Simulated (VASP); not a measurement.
# GeB11N12 (a cell with a defect) in VASP: single point with r2SCAN

Aim: the single point of GeB11N12 (a cell with a defect) with r2SCAN.

Everything below comes from runs of VASP 6.6.1. Logs are shortened: lines on timing, memory, paths and dates and some standing lists are left out, and cuts for length are marked.

## 1. The cell of the first run

The cell holds a defect, 24 atoms: a = 5.099 Å, b = 5.099 Å, c = 7.649 Å, α = 60.00°, β = 60.00°, γ = 60.00°.

## 2. Single point, r2SCAN

POSCAR

```
GeB11N12
1.0
    0.0000000000      3.6057950000      3.6057950000
    3.6057950000      0.0000000000      3.6057950000
    5.4086930000      5.4086930000      0.0000000000
B Ge N
11 1 12
Direct
    0.9979540000      0.9990910000      0.0011790000
    0.9980830000      0.9992450000      0.6672470000
    0.9960160000      0.9972120000      0.3356550000
    0.4977180000      0.4988690000      0.9954300000
    0.4999360000      0.5011140000      0.6700790000
    0.0099610000      0.5017960000      0.9908890000
    0.4981010000      0.0000650000      0.3345410000
    0.9898470000      0.4952990000      0.6755980000
    0.5007050000      0.0110650000      0.9908820000
    0.9988330000      0.4992860000      0.3345440000
    0.4941000000      0.9910820000      0.6755960000
    0.5041720000      0.5054770000      0.3275430000
    0.1242070000      0.1253140000      0.0849480000
    0.1233510000      0.1245590000      0.7519290000
    0.6387180000      0.6399650000      0.4259990000
    0.1238290000      0.1250100000      0.4176480000
    0.6448040000      0.6459140000      0.0479760000
    0.6199720000      0.6211960000      0.7564010000
    0.1242150000      0.6261290000      0.0849390000
    0.6290710000      0.0916870000      0.4294960000
    0.1308500000      0.6257630000      0.7458440000
    0.6249730000      0.1253740000      0.0849320000
    0.0904240000      0.6302640000      0.4295160000
    0.6245890000      0.1320440000      0.7458390000
```

INCAR.step1

```
SYSTEM = GeB11N12
ALGO = Normal ; EDIFF = 1E-5
ENCUT = 580 ; GGA = PE
GGA_COMPAT = .FALSE. ; ISMEAR = -1
ISYM = 0 ; LASPH = .TRUE.
LCHARG = .FALSE. ; LREAL = .FALSE.
LWAVE = .TRUE. ; NBANDS = 72
NELECT = 106.0 ; NELM = 120
PREC = Accurate ; SIGMA = 0.05
```

INCAR.step2

```
SYSTEM = GeB11N12
ALGO = Normal ; EDIFF = 1E-6
ENCUT = 580 ; GGA_COMPAT = .FALSE.
ISIF = 2 ; ISMEAR = -1
ISTART = 1 ; ISYM = 0
LASPH = .TRUE. ; LCHARG = .TRUE.
LELF = .TRUE. ; LMIXTAU = .TRUE.
LREAL = .FALSE. ; LVHAR = .TRUE.
LWAVE = .FALSE. ; METAGGA = R2SCAN
NBANDS = 72 ; NELECT = 106.0
NELM = 120 ; PREC = Accurate
SIGMA = 0.05
```

KPOINTS

```
Automatic mesh
0
Gamma
  1 1 1
  0.25 0.25 0.25
```

Potentials or basis: VASP PAW PBE potentials, release 64 (B, Ge_d, N).

Started as:

```console
$ cat potpaw_PBE.64/B/POTCAR potpaw_PBE.64/Ge_d/POTCAR potpaw_PBE.64/N/POTCAR > POTCAR
$ cp INCAR.step1 INCAR
$ mpirun -np 1 vasp_std > vasp.out
$ cp INCAR.step2 INCAR
$ mpirun -np 1 vasp_std > vasp.out
```

OUTCAR:

```text
SYSTEM = GeB11N12
   EDIFF = 1E-6
   ENCUT = 580
   ISIF = 2
   ISMEAR = -1
   ISTART = 1
   ISYM = 0
   LASPH = .TRUE.
   LREAL = .FALSE.
   METAGGA = R2SCAN
   NELECT = 106.0
   NELM = 120
   PREC = Accurate

 ion  position               nearest neighbor table
   1  0.998  0.999  0.001-  19 1.55  22 1.55  14 1.56  13 1.57
   2  0.998  0.999  0.667-  21 1.56  24 1.56  16 1.56  14 1.57
   3  0.996  0.997  0.336-  20 1.53  23 1.53  13 1.57  16 1.58
   4  0.498  0.499  0.995-  18 1.49  22 1.56  19 1.56  17 1.57
   5  0.500  0.501  0.670-  15 1.53  24 1.54  21 1.54  18 1.54
   6  0.010  0.502  0.991-  17 1.53  21 1.53  13 1.57  19 1.58
   7  0.498  0.000  0.335-  15 1.51  20 1.53  16 1.56  22 1.56  12 2.53
   8  0.990  0.495  0.676-  18 1.54  23 1.54  14 1.54  21 1.57
   9  0.501  0.011  0.991-  17 1.53  24 1.53  13 1.57  22 1.58
  10  0.999  0.499  0.335-  15 1.51  23 1.53  16 1.56  19 1.56  12 2.53
  11  0.494  0.991  0.676-  18 1.54  20 1.54  14 1.54  24 1.57
  12  0.504  0.505  0.328-  23 1.72  20 1.72  15 1.74  17 1.75   7 2.53  10 2.53
  13  0.124  0.125  0.085-   3 1.57   6 1.57   9 1.57   1 1.57
  14  0.123  0.125  0.752-   8 1.54  11 1.54   1 1.56   2 1.57
  15  0.639  0.640  0.426-   7 1.51  10 1.51   5 1.53  12 1.74
  16  0.124  0.125  0.418-   7 1.56  10 1.56   2 1.56   3 1.58
  17  0.645  0.646  0.048-   9 1.53   6 1.53   4 1.57  12 1.75
  18  0.620  0.621  0.756-   4 1.49   5 1.54   8 1.54  11 1.54
  19  0.124  0.626  0.085-   1 1.55   4 1.56  10 1.56   6 1.58
  20  0.629  0.092  0.429-   7 1.53   3 1.53  11 1.54  12 1.72
  21  0.131  0.626  0.746-   6 1.53   5 1.54   2 1.56   8 1.57
  22  0.625  0.125  0.085-   1 1.55   4 1.56   7 1.56   9 1.58
  23  0.090  0.630  0.430-  10 1.53   3 1.53   8 1.54  12 1.72
  24  0.625  0.132  0.746-   9 1.53   5 1.54   2 1.56  11 1.57

IMPORTANT INFORMATION: All symmetrisations will be switched off!
NOSYMM: (Re-)initialisation of all symmetry stuff for point group C_1.

----------------------------------------------------------------------------------------

                                     Primitive cell

  volume of cell :     140.6450

  direct lattice vectors                    reciprocal lattice vectors
     0.000000000  3.605795000  3.605795000    -0.138665676  0.138665676  0.138665676
     3.605795000  0.000000000  3.605795000     0.138665676 -0.138665676  0.138665676
     5.408693000  5.408693000  0.000000000     0.092443775  0.092443775 -0.092443775

  length of vectors
     5.099364192  5.099364192  7.649046995     0.240175996  0.240175996  0.160117316

  position of ions in fractional coordinates (direct lattice)
     0.997954000  0.999091000  0.001179000
     0.998083000  0.999245000  0.667247000
     0.996016000  0.997212000  0.335655000
     0.497718000  0.498869000  0.995430000
     0.499936000  0.501114000  0.670079000
     0.009961000  0.501796000  0.990889000
[... 16 lines left out ...]
     0.090424000  0.630264000  0.429516000
     0.624589000  0.132044000  0.745839000

  ion indices of the primitive-cell ions
   primitive index   ion index
                 1           1
                 2           2
                 3           3
                 4           4
                 5           5
                 6           6
[... 16 lines left out ...]
                23          23
                24          24

----------------------------------------------------------------------------------------

 KPOINTS: Automatic mesh

Automatic generation of k-mesh.
 Grid dimensions read from file:
 generate k-points for:    1    1    1

 Generating k-lattice:

  Cartesian coordinates                     Fractional coordinates (reciprocal lattice)
    -0.138665676  0.138665676  0.138665676     1.000000000  0.000000000  0.000000000
     0.138665676 -0.138665676  0.138665676     0.000000000  1.000000000  0.000000000
     0.092443775  0.092443775 -0.092443775     0.000000000  0.000000000  1.000000000

  Length of vectors
     0.240175996  0.240175996  0.160117316

  Shift w.r.t. Gamma in fractional coordinates (k-lattice)
     0.250000000  0.250000000  0.250000000

 Subroutine IBZKPT returns following result:
 ===========================================

 Found      1 irreducible k-points:

 Following reciprocal coordinates:
            Coordinates               Weight
  0.250000  0.250000  0.250000      2.000000
   k-points           NKPTS =      1   k-points in BZ     NKDIM =      1   number of bands    NBANDS=     72
   number of dos      NEDOS =    301   number of ions     NIONS =     24
   total plane-waves  NPLWV =  96000
   dimension x,y,z NGX =    40 NGY =   40 NGZ =   60
   dimension x,y,z NGXF=    80 NGYF=   80 NGZF=  120
   ions per type =              11   1  12
   NGX,Y,Z   is equivalent  to a cutoff of  13.04, 13.04, 13.04 a.u.
   NGXF,Y,Z  is equivalent  to a cutoff of  26.08, 26.08, 26.08 a.u.
 SYSTEM =  GeB11N12
   PREC   = accura    normal or accurate (medium, high low for compatibility)
   ISTART =      1    job   : 0-new  1-cont  2-samecut
   ICHARG =      0    charge: 1-file 2-atom 10-const
   ISPIN  =      1    spin polarized calculation?
   LNONCOLLINEAR =      F non collinear calculations
   LSORBIT =      F    spin-orbit coupling
   LASPH  =      T    aspherical Exc in radial PAW
   ENCUT  =  580.0 eV  42.63 Ry    6.53 a.u.  10.01 10.01 15.02*2*pi/ulx,y,z
   NELM   =    120;   NELMIN=  2; NELMDL=  0     # of ELM steps
   EDIFF  = 0.1E-05   stopping-criterion for ELM
   LREAL  =      F    real-space projection
   EDIFFG = 0.1E-04   stopping-criterion for IOM
   NSW    =      0    number of steps for IOM
   IBRION =     -1    ionic relax: 0-MD 1-quasi-New 2-CG
   NFREE  =      0    steps in history (QN), initial steepest desc. (CG)
   ISIF   =      2    stress and relaxation
   ISYM   =      0    0-nonsym 1-usesym 2-fastsym
   POTIM  = 0.5000    time-step for ionic-motion
   TEBEG  =    0.0;   TEEND  =   0.0 temperature during run
   PSTRESS=    0.0 pullay stress
   NELECT =     106.0000    total number of electrons
   NUPDOWN=      -1.0000    fix difference up-down
   EMIN   =  10.00;   EMAX   =-10.00  energy-range for DOS
   EFERMI =   0.00;   METHOD = LEGACY
   ISMEAR =    -1;   SIGMA  =   0.05  broadening in eV -4-tet -1-fermi 0-gaus
   EFERMI_NEDOS =   21; number of points for ismear=-14 and -15
   IALGO  =     38    algorithm
   IMIX   =      4    mixing-type and parameters
     AMIX     =   0.40;   BMIX     =  1.00
     AMIX_MAG =   1.60;   BMIX_MAG =  1.00
  volume/ion in A,a.u.               =       5.86        39.55
  Fermi-wavevector in a.u.,A,eV,Ry     =   1.489825  2.815361 30.199208  2.219579
  Thomas-Fermi vector in A             =   2.602685
   LORBIT       =      0    0 simple, 1 ext, 2 COOP (PROOUT), +10 PAW based schemes
   METAGGA = R2SCAN    functional components
   LHFCALC =     F    Hartree Fock is set to
   AEXX    =    0.0000 exact exchange contribution
   IVDW    =     0    specifies the selected vdW correction
   LEPSILON=     F    determine dielectric tensor
   LRPA    =     F    only Hartree local field effects (RPA)
 non-spin polarized calculation
  energy-cutoff  :      580.00
  volume of cell :      140.65
 maximum number of plane-waves:      4463
 NGX is ok and might be reduce to    40

 number of electron     105.9999997 magnetization

 Free energy of the ion-electron system (eV)
  ---------------------------------------------------
  ext. energy  EPLUGINS =         0.00000000
  ---------------------------------------------------
  free energy    TOTEN  =      -236.03507549 eV

  energy without entropy =     -236.03507549  energy(sigma->0) =     -236.03507549

 E-fermi :   9.1051     XC(G=0): -13.9353

 val. band max:        7.7997799010   @ k =   0.2500   0.2500   0.2500
 cond. band min:      13.6261275980   @ k =   0.2500   0.2500   0.2500
 fundamental gap:      5.8263476970
 Fermi energy:         9.1050548223

 k-point     1 :       0.2500    0.2500    0.2500
  band No.  band energies     occupation
      1     -16.9297      2.00000
      2     -16.9286      2.00000
      3     -16.8811      2.00000
      4     -16.6275      2.00000
      5     -16.6110      2.00000
      6     -13.2754      2.00000
[... 57 lines left out ...]
     64      18.4763      0.00000
     65      18.5554      0.00000
 [bands above 65 left out]

------------------------ aborting loop because EDIFF is reached ----------------------------------------

  FORCE on cell =-STRESS in cart. coord.  units (eV):
  Direction    XX          YY          ZZ          XY          YZ          ZX
  --------------------------------------------------------------------------------------
  -------------------------------------------------------------------------------------
  Total       19.4051632     19.4033431     10.9445636    -12.5646837      2.6327417      2.6226582
  in kB      221.0566024    221.0358688    124.6765106   -143.1323334     29.9912412     29.8763733
  external PRESSURE =     188.9229939 kB  Pullay stress =       0.0000000 kB

 VOLUME and BASIS-vectors are now :
 -----------------------------------------------------------------------------
  energy-cutoff  :      580.00
  volume of cell :      140.65
      direct lattice vectors                 reciprocal lattice vectors
     0.000000000  3.605795000  3.605795000    -0.138665676  0.138665676  0.138665676
     3.605795000  0.000000000  3.605795000     0.138665676 -0.138665676  0.138665676
     5.408693000  5.408693000  0.000000000     0.092443775  0.092443775 -0.092443775

 POSITION                                       TOTAL-FORCE (eV/Angst)
 -----------------------------------------------------------------------------------
      3.60889      3.60479      7.20093         0.000102     -0.002448      0.009098
      7.21201      7.20782      7.20196        -0.004466     -0.006409      0.019705
      5.41120      5.40688      7.18717         0.011704      0.009888     -0.030174
      7.18279      7.17864      3.59349        -0.052917     -0.053616      0.085770
      5.43117      5.42692      3.60958         0.025504      0.022035      0.027407
      7.16879      5.39533      1.84529        -0.025311     -0.050979      0.038312
[... 16 lines left out ...]
      4.59572      2.64917      2.59865        -0.183363      0.125047      0.194647
      4.51014      6.28615      2.72826         0.044111      0.011369     -0.020774
 -----------------------------------------------------------------------------------
    total drift:                                0.005081      0.005319      0.004388

  FREE ENERGIE OF THE ION-ELECTRON SYSTEM (eV)
  ---------------------------------------------------
  free  energy   TOTEN  =      -236.0350754853 eV

  energy  without entropy=     -236.0350754853  energy(sigma->0) =     -236.03507549
```

Wall time 3.9 min (1 thread of Intel Xeon (Emerald Rapids), shared host); peak memory 0.32 GiB.

What came out:

| Item | Value |
| --- | --- |
| Free energy | -236.0351 eV |
| Largest force | 0.398 eV/Å |

Forces on the atoms (eV/Å):
```
B    0.000 -0.002  0.009
B   -0.004 -0.006  0.020
B    0.012  0.010 -0.030
B   -0.053 -0.054  0.086
B    0.026  0.022  0.027
B   -0.025 -0.051  0.038
B    0.006  0.086  0.009
B    0.008 -0.027 -0.014
B   -0.048 -0.029  0.039
B    0.087  0.007  0.010
B   -0.029  0.006 -0.015
Ge   0.050  0.058 -0.017
N    0.000 -0.001  0.002
N    0.009  0.011 -0.005
N   -0.242 -0.237 -0.210
N   -0.014 -0.016  0.009
N    0.203  0.201 -0.222
N    0.015  0.017 -0.049
N   -0.015  0.018 -0.019
N    0.127 -0.184  0.195
N    0.009  0.046 -0.020
N    0.017 -0.013 -0.017
N   -0.183  0.125  0.195
N    0.044  0.011 -0.021
```

Caveat: the k points lie up to 1.51 Å⁻¹ apart, too coarse for converged energies, forces and pressures; the cell carries a net charge on a neutralising background, which shifts energy and pressure; the cell is charged against a uniform background, so pressure and absolute levels hang on convention; the PAW data sets were made with another functional, which shifts forces and pressure a little.
